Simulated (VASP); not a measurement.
# YbB2 (P6/mmm) in VASP: a series of runs

Runs on YbB2. Level: PBE. Tasks: single point.

Program: VASP 6.6.1. These are calculated values, not measurements. Logs are shortened: lines on timing, memory, paths and dates and some standing lists are left out, and cuts for length are marked.

## Step 1: The cell of the first run

The structure is hexagonal, space group P6/mmm (No. 191). The conventional cell has a = 3.189 Å, b = 3.189 Å, c = 3.787 Å, α = 90.00°, β = 90.00°, γ = 120.00°. Within 3.5 Å of Yb (site symmetry 6/mmm) lie 12 B at 2.64 Å and 6 Yb at 3.19 Å. Within 2.4 Å of B (site symmetry -6m2) lie 3 B at 1.84 Å.

## Step 2: Single point, PBE (11.11 Å³/atom)

File INCAR:

```
SYSTEM = YbB2
PREC     = Accurate       ! precision mode
ENCUT    = 520            ! plane-wave cutoff, eV
EDIFF    = 1E-6           ! SCF threshold, eV
ISMEAR   = 0              ! smearing method
SIGMA    = 0.05           ! smearing width, eV
LREAL    = .False.        ! projectors in reciprocal space
LASPH    = .True.         ! aspherical terms in the spheres
NELM     = 80             ! most SCF steps
ALGO     = Normal         ! electronic algorithm
ISIF     = 2              ! what is computed and relaxed
LWAVE    = .False.        ! write WAVECAR
LCHARG   = .True.         ! write CHGCAR
GGA      = PE             ! functional
LELF     = .True.         ! ELF
LVHAR    = .True.       
NBANDS   = 22             ! bands
```

File KPOINTS:

```
Automatic mesh
0
Gamma
  14 14 10
  0 0 0
```

File POSCAR:

```
YbB2
1.0
    3.1887031571      0.0000000000      0.0000000000
   -1.5943515786      2.7614979391      0.0000000000
    0.0000000000      0.0000000000      3.7866988641
Yb B
1 2
Direct
    0.0000000000      0.0000000000      0.0000000000
    0.3333333333      0.6666666667      0.5000000000
    0.6666666667      0.3333333333      0.5000000000
```

Potentials or basis: VASP PAW PBE potentials, release 64 (Yb, B).

The run is started by

```bash
> cat potpaw_PBE.64/Yb/POTCAR potpaw_PBE.64/B/POTCAR > POTCAR
> mpirun -np 1 vasp_std > vasp.out
```

OUTCAR:

```text
SYSTEM = YbB2
   PREC = Accurate
   ENCUT = 520
   EDIFF = 1E-6
   ISMEAR = 0
   LREAL = .False.
   LASPH = .True.
   NELM = 80
   ISIF = 2
   GGA = PE

 ion  position               nearest neighbor table
   1  0.000  0.000  0.000-   2 2.64   3 2.64   2 2.64   3 2.64   2 2.64   2 2.64   3 2.64   3 2.64
                             3 2.64   3 2.64   2 2.64   2 2.64
   2  0.333  0.667  0.500-   3 1.84   3 1.84   3 1.84   1 2.64   1 2.64   1 2.64   1 2.64   1 2.64
                             1 2.64
   3  0.667  0.333  0.500-   2 1.84   2 1.84   2 1.84   1 2.64   1 2.64   1 2.64   1 2.64   1 2.64
                             1 2.64

  LATTYP: Found a hexagonal cell.
 ALAT       =     3.1887031571
 C/A-ratio  =     1.1875357089

  Lattice vectors:

 A1 = (   3.1887031571,   0.0000000000,   0.0000000000)
 A2 = (  -1.5943515786,   2.7614979391,   0.0000000000)
 A3 = (   0.0000000000,   0.0000000000,   3.7866988641)

Analysis of symmetry for initial positions (statically):
=====================================================================
 Subroutine PRICEL returns:
 Original cell was already a primitive cell.

 Routine SETGRP: Setting up the symmetry group for a
 hexagonal supercell.

 Subroutine GETGRP returns: Found 24 space group operations
 (whereof 24 operations were pure point group operations)
 out of a pool of 24 trial point group operations.

The static configuration has the point symmetry D_6h.

Analysis of symmetry for dynamics (positions and initial velocities):
=====================================================================
 Subroutine PRICEL returns:
 Original cell was already a primitive cell.

 Routine SETGRP: Setting up the symmetry group for a
 hexagonal supercell.

 Subroutine GETGRP returns: Found 24 space group operations
 (whereof 24 operations were pure point group operations)
 out of a pool of 24 trial point group operations.

The dynamic configuration has the point symmetry D_6h.

 Subroutine INISYM returns: Found 24 space group operations
 (whereof 24 operations are pure point group operations),
 and found     1 'primitive' translations

----------------------------------------------------------------------------------------

                                     Primitive cell

  volume of cell :      33.3441

  direct lattice vectors                    reciprocal lattice vectors
     3.188703157  0.000000000  0.000000000     0.313607116  0.181061153  0.000000000
    -1.594351579  2.761497939  0.000000000     0.000000000  0.362122305  0.000000000
     0.000000000  0.000000000  3.786698864     0.000000000  0.000000000  0.264082262

[... 86 lines left out ...]
   LREAL  =      F    real-space projection
   EDIFFG = 0.1E-04   stopping-criterion for IOM
   NSW    =      0    number of steps for IOM
   IBRION =     -1    ionic relax: 0-MD 1-quasi-New 2-CG
   NFREE  =      0    steps in history (QN), initial steepest desc. (CG)
   ISIF   =      2    stress and relaxation
   ISYM   =      2    0-nonsym 1-usesym 2-fastsym
   POTIM  = 0.5000    time-step for ionic-motion
   TEBEG  =    0.0;   TEEND  =   0.0 temperature during run
   PSTRESS=    0.0 pullay stress
   NELECT =      30.0000    total number of electrons
   NUPDOWN=      -1.0000    fix difference up-down
   EMIN   =  10.00;   EMAX   =-10.00  energy-range for DOS
   EFERMI =   0.00;   METHOD = LEGACY
   ISMEAR =     0;   SIGMA  =   0.05  broadening in eV -4-tet -1-fermi 0-gaus
   EFERMI_NEDOS =   21; number of points for ismear=-14 and -15
   IALGO  =     38    algorithm
   IMIX   =      4    mixing-type and parameters
     AMIX     =   0.40;   BMIX     =  1.00
     AMIX_MAG =   1.60;   BMIX_MAG =  1.00
  volume/ion in A,a.u.               =      11.11        75.01
  Fermi-wavevector in a.u.,A,eV,Ry     =   1.580430  2.986580 33.984093  2.497760
  Thomas-Fermi vector in A             =   2.680659
   LORBIT       =      0    0 simple, 1 ext, 2 COOP (PROOUT), +10 PAW based schemes
   GGA     = PE    functional components
   LHFCALC =     F    Hartree Fock is set to
   AEXX    =    0.0000 exact exchange contribution
   IVDW    =     0    specifies the selected vdW correction
   LEPSILON=     F    determine dielectric tensor
   LRPA    =     F    only Hartree local field effects (RPA)
 non-spin polarized calculation
 Gauss-broadening in eV      SIGMA  =   0.05
  energy-cutoff  :      520.00
  volume of cell :       33.34
 maximum number of plane-waves:       912
 NGX is ok and might be reduce to    24

 number of electron      29.9999991 magnetization

 Free energy of the ion-electron system (eV)
  ---------------------------------------------------
  ext. energy  EPLUGINS =         0.00000000
  ---------------------------------------------------
  free energy    TOTEN  =       -18.10534810 eV

  energy without entropy =      -18.10106679  energy(sigma->0) =      -18.10320745

 E-fermi :   4.2236     XC(G=0): -12.4261

 val. band max:        4.2147784935   @ k =   0.1429   0.0000   0.1000
 cond. band min:       4.2235869582   @ k =   0.2143   0.0000   0.2000
 fundamental gap:      0.0088084647
 Fermi energy:         4.2235604019

 k-point     1 :       0.0000    0.0000    0.0000
  band No.  band energies     occupation
      1     -46.6161      2.00000
      2     -18.8332      2.00000
      3     -18.4008      2.00000
      4     -18.4008      2.00000
      5      -7.0307      2.00000
      6       2.5983      2.00000
[... 589 lines left out ...]
     21      15.9462      0.00000
     22      16.3524      0.00000

 [... further k-points ...]

------------------------ aborting loop because EDIFF is reached ----------------------------------------

  FORCE on cell =-STRESS in cart. coord.  units (eV):
  Direction    XX          YY          ZZ          XY          YZ          ZX
  --------------------------------------------------------------------------------------
  -------------------------------------------------------------------------------------
  Total        1.6295359      1.6295359      1.6965848     -0.0000000     -0.0000000      0.0000000
  in kB       78.2987668     78.2987668     81.5204516     -0.0000000     -0.0000000      0.0000000
  external PRESSURE =      79.3726617 kB  Pullay stress =       0.0000000 kB

 VOLUME and BASIS-vectors are now :
 -----------------------------------------------------------------------------
  energy-cutoff  :      520.00
  volume of cell :       33.34
      direct lattice vectors                 reciprocal lattice vectors
     3.188703157  0.000000000  0.000000000     0.313607116  0.181061153  0.000000000
    -1.594351579  2.761497939  0.000000000     0.000000000  0.362122305  0.000000000
     0.000000000  0.000000000  3.786698864     0.000000000  0.000000000  0.264082262

 POSITION                                       TOTAL-FORCE (eV/Angst)
 -----------------------------------------------------------------------------------
      0.00000      0.00000      0.00000         0.000000      0.000000      0.000000
     -0.00000      1.84100      1.89335        -0.000000      0.000000      0.000000
      1.59435      0.92050      1.89335         0.000000      0.000000      0.000000
 -----------------------------------------------------------------------------------
    total drift:                                0.000000      0.000000     -0.000000

  FREE ENERGIE OF THE ION-ELECTRON SYSTEM (eV)
  ---------------------------------------------------
  free  energy   TOTEN  =       -18.1053481043 eV

  energy  without entropy=      -18.1010667878  energy(sigma->0) =      -18.10320745
```

OSZICAR:

```text
N       E                     dE             d eps       ncg     rms          rms(c)
[... 30 lines left out ...]
DAV:  31    -0.181145641533E+02    0.81473E-02   -0.60889E-03 10264   0.197E+00    0.103E+01
DAV:  32    -0.181090792315E+02    0.54849E-02   -0.56886E-03 10666   0.185E+00    0.565E+00
DAV:  33    -0.181064172231E+02    0.26620E-02   -0.37941E-03 11128   0.152E+00    0.243E+00
DAV:  34    -0.181055723748E+02    0.84485E-03   -0.14127E-03 11596   0.827E-01    0.759E-01
DAV:  35    -0.181053773258E+02    0.19505E-03   -0.41715E-04 11636   0.542E-01    0.234E-01
DAV:  36    -0.181053479514E+02    0.29374E-04   -0.27650E-04 11400   0.515E-01    0.220E-01
DAV:  37    -0.181053476416E+02    0.30983E-06   -0.34178E-05 10834   0.118E-01    0.695E-02
DAV:  38    -0.181053481043E+02   -0.46276E-06   -0.30548E-06  6286   0.437E-02
   1 F= -.18105348E+02 E0= -.18103207E+02  d E =-.428132E-02
```

Wall time 3.1 min (1 thread of Intel Xeon Platinum 8488C (Sapphire Rapids), shared host); peak memory 0.25 GiB.

What came out:

```
Free energy            : -18.1053 eV
Pressure               : 7.9 GPa
Band gap on the k mesh : zero (bands 15 and 16 overlap by 1.34 eV)
```

Stress tensor (GPa, compression positive):
```
7.83 0.00 0.00
0.00 7.83 0.00
0.00 0.00 8.15
```

Levels at points of the mesh, in eV from the Fermi level:
```
           k point  band 11  band 12  band 13  band 14  band 15  band 16  band 17  band 18  band 19  band 20
(0.00, 0.00, 0.00)    -0.38    -0.38    -0.37    -0.37    -0.34     0.09     6.67     6.67     6.83     7.00
(0.50, 0.00, 0.00)    -0.46    -0.36    -0.33    -0.26     0.03     0.08     3.72     5.97     7.20     8.04
(0.00, 0.00, 0.50)    -0.34    -0.30    -0.30     1.05     1.05     3.68     3.68     4.05     4.16     4.16
(0.50, 0.00, 0.50)    -0.51    -0.44    -0.37    -0.31    -0.27    -0.01     5.77     6.48     8.79     9.94
```

Caveat: the cell stands under pressure; spin-orbit coupling is left out, which moves the levels of the heavy elements. Spin polarisation is off, so any magnetic state and its effect on volume and gap are missing.

## Step 3: Single point, PBE (11.35 Å³/atom)

This run uses another cell than the first one, of 11.35 Å³/atom.

File INCAR:

```
SYSTEM = YbB2
ALGO = Normal
EDIFF = 1E-7
ENCUT = 520
GGA = PE
ISIF = 2
ISMEAR = 0
LASPH = .True.
LCHARG = .False.
LREAL = .False.
LWAVE = .False.
NBANDS = 22
NELM = 100
PREC = Accurate
SIGMA = 0.05
```

File KPOINTS:

```
k-points
0
Gamma
  14 14 10
  0 0 0
```

File POSCAR:

```
YbB2
1.0
    3.2094440823      0.0000000000      0.0000000000
   -1.6047220412      2.7794601073      0.0000000000
    0.0000000000      0.0000000000      3.8157873919
Yb B
1 2
Direct
    0.0000000000      0.0000000000      0.0000000000
    0.3333333333      0.6666666667      0.5000000000
    0.6666666667      0.3333333333      0.5000000000
```

Potentials or basis: VASP PAW PBE potentials, release 64 (Yb, B).

The run is started by

```bash
> cat potpaw_PBE.64/Yb/POTCAR potpaw_PBE.64/B/POTCAR > POTCAR
> mpirun -np 1 vasp_std > vasp.out
```

It took 4 min on 1 thread of Intel Xeon Platinum 8488C (Sapphire Rapids), shared host; peak memory 0.25 GiB.

It converged, with:

| Quantity | Value |
| --- | --- |
| Free energy | -18.1276 eV |
| Pressure | 3.5 GPa |
| Band gap on the k mesh | zero (bands 15 and 16 overlap by 1.30 eV) |

Stress tensor (GPa, compression positive):
```
3.44 0.00 0.00
0.00 3.44 0.00
0.00 0.00 3.63
```

Levels at points of the mesh, in eV from the Fermi level:
```tsv
k point	band 13	band 14	band 15	band 16	band 17	band 18
(0.00, 0.00, 0.00)	-0.34	-0.34	-0.33	0.07	6.57	6.57
(0.50, 0.00, 0.00)	-0.32	-0.25	0.07	0.08	3.65	5.92
(0.00, 0.00, 0.50)	-0.29	1.03	1.03	3.67	3.67	4.00
(0.50, 0.00, 0.50)	-0.36	-0.30	-0.26	-0.04	5.64	6.38
```

Caveat: the cell stands under pressure; spin-orbit coupling is left out, which moves the levels of the heavy elements. Spin polarisation is off, so any magnetic state and its effect on volume and gap are missing.

(Part 1 of 2 ends here.)
